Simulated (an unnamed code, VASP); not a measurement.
**Two plane-wave programs on Be5Te2**

```
Be Te
1.0
     1.92187    1.10959    9.53495
    -1.92187    1.10959    9.53495
     0.00000   -2.21918    9.53495
Be Te
5 2
Direct
  0.29350 0.29350 0.29350
  0.70650 0.70650 0.70650
  0.50000 0.50000 0.50000
  0.84124 0.84124 0.84124
  0.15876 0.15876 0.15876
  0.06829 0.06829 0.06829
  0.93171 0.93171 0.93171
```

Alike in both runs: functional PBE; k mesh 5 × 5 × 5; occupations gaussian, width 0.2 eV; no spin polarisation.

The unnamed code relaxed the structure, and its values are those at the end. VASP's run is a single point on that final structure, the one shown.

```csv
,VASP,unnamed code
version,VASP 6.6.1,unnamed code
potentials or method,"VASP PAW PBE potentials, release 64 (Be, Te), cutoff 520 eV","scalar-relativistic, plane waves, PAW"
valence electrons in the cell,22,42
```

The unnamed code gave:

```
gap on the k mesh at the Fermi level (eV) : none
pressure (GPa)                            : 0.2
rms of the force components (eV/Å)        : 0.005
```

**Question.** Estimate VASP's values.

**Answer.** gap on the k mesh at the Fermi level (eV): none; pressure (GPa): 0.4; rms of the force components (eV/Å): 0.006.

A gap of «none» marks a metal or a gap that the smearing closes. VASP's potentials hold 22 valence electrons a cell and the unnamed code's 42, so a difference there can come from the potentials and not from the codes.

The k mesh is coarse, so the values compare programs but aren't converged. Neither program's run includes spin-orbit coupling.

Run times:

- unnamed code: 31 s of wall time on 1 thread of an Intel Xeon 6975P-C (Granite Rapids), started by `dft run input.yaml --threads 1 --pin off --max-ram 2560MiB --backend cpu --events-out ev --progress --plain --runs-dir out`.

Each time is that of a single run on a shared host, so it is rough. The unnamed code's time covers its whole relaxation, of 14 steps. The unnamed code was a development build.
